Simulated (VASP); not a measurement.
BC23 (a cell with a defect): relaxation of the atoms with PBEsol

System: BC23 (a cell with a defect).

```
CELL_PARAMETERS angstrom
0.00000 3.55380 3.55380
3.55380 0.00000 3.55380
5.33070 5.33070 0.00000
ATOMIC_POSITIONS crystal
C 0.99798 0.00378 0.00091
C 0.00231 0.00122 0.66313
C 0.49910 0.48910 0.33861
C 0.12414 0.12683 0.08269
C 0.12176 0.12660 0.75353
C 0.99926 0.00030 0.33049
C 0.49571 0.50423 0.99809
C 0.50137 0.49715 0.67266
C 0.12859 0.12381 0.41771
C 0.62165 0.62788 0.08311
C 0.61600 0.63191 0.74367
C 0.98688 0.50313 0.00413
C 0.49870 0.99053 0.33110
C 0.99866 0.50108 0.66223
C 0.12115 0.63418 0.08341
C 0.62238 0.13431 0.41491
C 0.12390 0.61879 0.75150
C 0.50323 0.99650 0.00178
C 0.00618 0.49230 0.33382
C 0.49564 0.00123 0.66671
C 0.61986 0.13193 0.08203
C 0.12281 0.63081 0.41496
C 0.63007 0.12746 0.74982
B 0.61991 0.63031 0.41284
```

| Quantity | Value |
| --- | --- |
| Program | VASP 6.6.1 |
| Task | relaxation of the atoms |
| Functional | PBEsol |
| Potentials or basis | VASP PAW PBE potentials, release 64 (C, B) |
| Cutoff | 520 eV |
| k mesh | 1 × 1 × 1, shifted |
| Occupations | fermi-dirac, width 0.05 eV |
| Spin | no spin polarisation |
| Dipole correction | no |
| Charge | -1 |
| Further INCAR settings | ALGO = Normal; EDIFF = 1e-07; ISYM = 0; IBRION = 2; EDIFFG = -0.03; NSW = 100; NELECT = 96.0 |

* Energy gained by relaxing: 29.3 meV/atom
* Ionic steps: 14
* Largest force after relaxing: 0.028 eV/Å

Forces in eV/Å, atoms in the order of the input:
```
C    0.005  0.014 -0.003
C    0.006  0.010 -0.016
C    0.009 -0.004  0.004
C   -0.013 -0.004  0.003
C   -0.002 -0.018  0.010
C    0.021 -0.002 -0.011
C    0.005  0.009 -0.017
C   -0.008  0.009 -0.004
C   -0.022  0.007  0.016
C   -0.008 -0.006  0.010
C    0.009 -0.011  0.000
C   -0.006  0.008 -0.006
C    0.016 -0.006  0.001
C    0.009  0.008 -0.004
C   -0.004 -0.010  0.008
C   -0.006 -0.003  0.010
C    0.000 -0.002  0.008
C    0.000  0.008  0.002
C    0.018 -0.020  0.002
C   -0.006  0.003 -0.006
C   -0.004 -0.010  0.001
C   -0.005  0.001 -0.003
C    0.002  0.008 -0.001
B   -0.016  0.009 -0.003
```

The path:
```tsv
step	energy change (eV)	largest force (eV/Å)	pressure (GPa)
1	0.0000	4.1723	28.83
2	2.9173	7.5546	34.57
3	-0.6223	1.0031	27.95
4	-0.5701	1.6831	28.18
5	-0.6814	0.4155	27.90
6	-0.6940	0.2970	27.88
7	-0.6965	0.2108	27.88
8	-0.7011	0.1477	27.90
9	-0.7016	0.1007	27.90
10	-0.7029	0.0940	27.88
11	-0.7031	0.0603	27.88
12	-0.7036	0.0433	27.88
13	-0.7036	0.0400	27.88
14	-0.7037	0.0283	27.88
```

Final structure:
```
CELL_PARAMETERS angstrom
0.00000 3.55380 3.55380
3.55380 0.00000 3.55380
5.33070 5.33070 0.00000
ATOMIC_POSITIONS crystal
C 0.99734 0.00025 0.99956
C 0.99788 0.00080 0.66520
C 0.49616 0.49882 0.33154
C 0.12325 0.12628 0.08431
C 0.12370 0.12640 0.75015
C 0.99743 0.00008 0.33295
C 0.50046 0.50331 0.99564
C 0.49400 0.49704 0.67268
C 0.12556 0.12842 0.41539
C 0.62155 0.62452 0.08584
C 0.62336 0.62605 0.75055
C 0.99545 0.50127 0.00044
C 0.49509 0.00712 0.33090
C 0.99852 0.50085 0.66471
C 0.12620 0.62520 0.08350
C 0.62146 0.12938 0.41524
C 0.12321 0.62493 0.75241
C 0.49820 0.99848 0.00042
C 0.00445 0.49775 0.33094
C 0.49810 0.00128 0.66475
C 0.62237 0.12907 0.08347
C 0.12675 0.62421 0.41520
C 0.62201 0.12622 0.75235
B 0.62478 0.62765 0.41570
```

Levels at points of the mesh, in eV from the Fermi level:
```csv
k point,band 45,band 46,band 47,band 48,band 49,band 50,band 51,band 52
"(0.25, 0.25, 0.25)",-3.00,-2.18,-1.39,-1.21,3.50,4.93,5.15,5.27
```

It took 5.2 min on 1 thread of Intel Xeon 8481C (shared host), peak memory 0.27 GiB.

Caveat: the k points lie up to 1.53 Å⁻¹ apart, too coarse for converged energies, forces and pressures; the cell carries a net charge on a neutralising background, which shifts energy and pressure; the cell is charged against a uniform background, so pressure and absolute levels hang on convention; the PAW data sets were made with another functional, which shifts forces and pressure a little.
